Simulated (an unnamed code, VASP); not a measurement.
## One calculation of FeCo3, two programs

The input INCAR:

```
SYSTEM = FeCo3
  PREC = Accurate
  ENCUT = 520
  EDIFF = 1E-7
  ISMEAR = 0
  SIGMA = 0.1
  LREAL = .FALSE.
  LASPH = .TRUE.
  NELM = 150
  ALGO = Fast
  ISIF = 2
  LWAVE = .FALSE.
  LCHARG = .FALSE.
  ISPIN = 2
  MAGMOM = 2.77 1.78 1.78 1.78
  LORBIT = 11
  LMAXMIX = 4
  GGA = PS
  NBANDS = 30
```

The input KPOINTS:

```
Automatic mesh
0
G
  12 12 12
  0 0 0
```

Contents of POSCAR:

```
FeCo3
1.0
    3.5221852059      0.0000000000      0.0000000000
    0.0000000000      3.5221852059      0.0000000000
    0.0000000000      0.0000000000      3.5221852059
Fe Co
1 3
Direct
    0.0000000000      0.0000000000      0.0000000000
    0.5000000000      0.5000000000      0.0000000000
    0.5000000000      0.0000000000      0.5000000000
    0.0000000000      0.5000000000      0.5000000000
```

Input for the unnamed code:

```yaml
crystal:
  lattice:
    - [3.5221852059, 0.0, 0.0]
    - [0.0, 3.5221852059, 0.0]
    - [0.0, 0.0, 3.5221852059]
  atoms:
    - { symbol: Fe, position: [0.0, 0.0, 0.0], spin: 2.77 }
    - { symbol: Co, position: [0.5, 0.5, 0.0], spin: 1.78 }
    - { symbol: Co, position: [0.5, 0.0, 0.5], spin: 1.78 }
    - { symbol: Co, position: [0.0, 0.5, 0.5], spin: 1.78 }
basis:
  ecutwfc: 420
kpoints:
  mp_grid: { grid: [12, 12, 12] }
hamiltonian:
  xc: pbesol
scf:
  occupations: { method: gaussian, width: 0.1 }
output:
  forces: true
  stress: true
  eigenvalues: true
  populations: true
magnetization:
  spin_polarized: true
```

Alike in both runs: task single point; functional PBEsol; k mesh 12 × 12 × 12; occupations gaussian, width 0.1 eV; collinear spin.

|  | VASP | unnamed code |
| --- | --- | --- |
| version | VASP 6.6.1 | unnamed code |
| potentials or method | VASP PAW PBE potentials, release 64 (Fe, Co) | scalar-relativistic, plane waves, PAW |
| plane-wave cutoff (eV) | 520 | 420 |
| valence electrons in the cell | 35 | 67 |

|  | VASP | unnamed code | unnamed code less VASP |
| --- | --- | --- | --- |
| gap on the k mesh at the Fermi level (eV) | none | none | - |
| pressure (GPa) | -6.8 | -6.3 | +0.50 |
| net moment per atom (μB) | 1.82 | 1.83 | +0.005 |
| size of the moment on the site where the two differ most (μB) | 1.58 | 1.65 | +0.061 |

VASP's potentials were made for PBE, not for PBEsol. Site moments also hang on the region over which each program counts them. A gap of «none» marks a metal or a gap that the smearing closes. VASP's potentials hold 35 valence electrons a cell and the unnamed code's 67, so a difference there can come from the potentials and not from the codes.

Run times:

- unnamed code: 23 s of wall time on 1 thread of an AMD EPYC 7R13 (Zen 3), started by `dft run input.yaml --threads 1 --pin off --max-ram 2560MiB --backend cpu --events-out ev --progress --plain --runs-dir out`.

Each time is that of a single run on a shared host, so it is rough. A time includes anything else that the run computed. The unnamed code was a development build.
